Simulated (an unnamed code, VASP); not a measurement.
**One calculation of WSe2, two programs**

File INCAR:

```
SYSTEM = WSe2
PREC = Accurate
ENCUT = 520
EDIFF = 1E-6
ISMEAR = 0
SIGMA = 0.05
LREAL = .False.
LASPH = .True.
NELM = 100
ALGO = Normal
ISIF = 2
LWAVE = .False.
LCHARG = .False.
GGA = PS
NBANDS = 20
```

Contents of KPOINTS:

```
Automatic mesh
0
Gamma
  12 12 2
  0 0 0
```

The input POSCAR:

```
WSe2
1.0
    3.2702526784      0.0000000000      0.0000000000
   -1.6351263392      2.8321218963      0.0000000000
    0.0000000000      0.0000000000     16.6612169706
W Se
1 2
Direct
    0.0000000000      0.0000000000      0.0000000000
    0.3465477187      0.6930954374      0.1043794161
    0.3333333333      0.6666666667      0.8996007279
```

Input for the unnamed code:

```yaml
crystal:
  lattice:
    - [3.2702526784, 0.0, 0.0]
    - [-1.6351263392, 2.8321218963, 0.0]
    - [0.0, 0.0, 16.6612169706]
  atoms:
    - { symbol: W, position: [0.0, 0.0, 0.0] }
    - { symbol: Se, position: [0.3465477187, 0.6930954374, 0.1043794161] }
    - { symbol: Se, position: [0.3333333333, 0.6666666667, 0.8996007279] }
basis:
  ecutwfc: 420
kpoints:
  mp_grid: { grid: [12, 12, 2] }
hamiltonian:
  xc: pbesol
scf:
  occupations: { method: gaussian, width: 0.05 }
output:
  forces: true
  stress: true
  eigenvalues: true
```

Alike in both runs: task single point; functional PBEsol; k mesh 12 × 12 × 2; occupations gaussian, width 0.05 eV; no spin polarisation.

|  | VASP | unnamed code |
| --- | --- | --- |
| version | VASP 6.6.1 | unnamed code |
| potentials or method | VASP PAW PBE potentials, release 64 (W_sv, Se) | scalar-relativistic, plane waves, PAW |
| plane-wave cutoff (eV) | 520 | 420 |
| valence electrons in the cell | 26 | 46 |

```csv
,VASP,unnamed code,unnamed code less VASP
gap on the k mesh at the Fermi level (eV),1.53,1.53,-0.001
least direct gap on the mesh (eV),1.76,1.76,+0.003
rms of the force components (eV/Å),0.497,0.507,+0.0095
```

VASP's potentials were made for PBE, not for PBEsol. Atom by atom the forces differ by 0.027 eV/Å (rms over components). VASP's potentials hold 26 valence electrons a cell and the unnamed code's 46, so a difference there can come from the potentials and not from the codes.

Spin-orbit coupling is off throughout.

How long it took:

- unnamed code: 50 s of wall time on 1 thread of an Intel Xeon at 2.5 GHz (Skylake/Cascade Lake), started by `dft run input.yaml --threads 1 --pin off --max-ram 2560MiB --backend cpu --events-out ev --progress --plain --runs-dir out`.

Each run was timed once on a host shared with other jobs, which can slow it. A run may also have computed things that aren't shown. The unnamed code was a development build. These times show the scale of the cost.
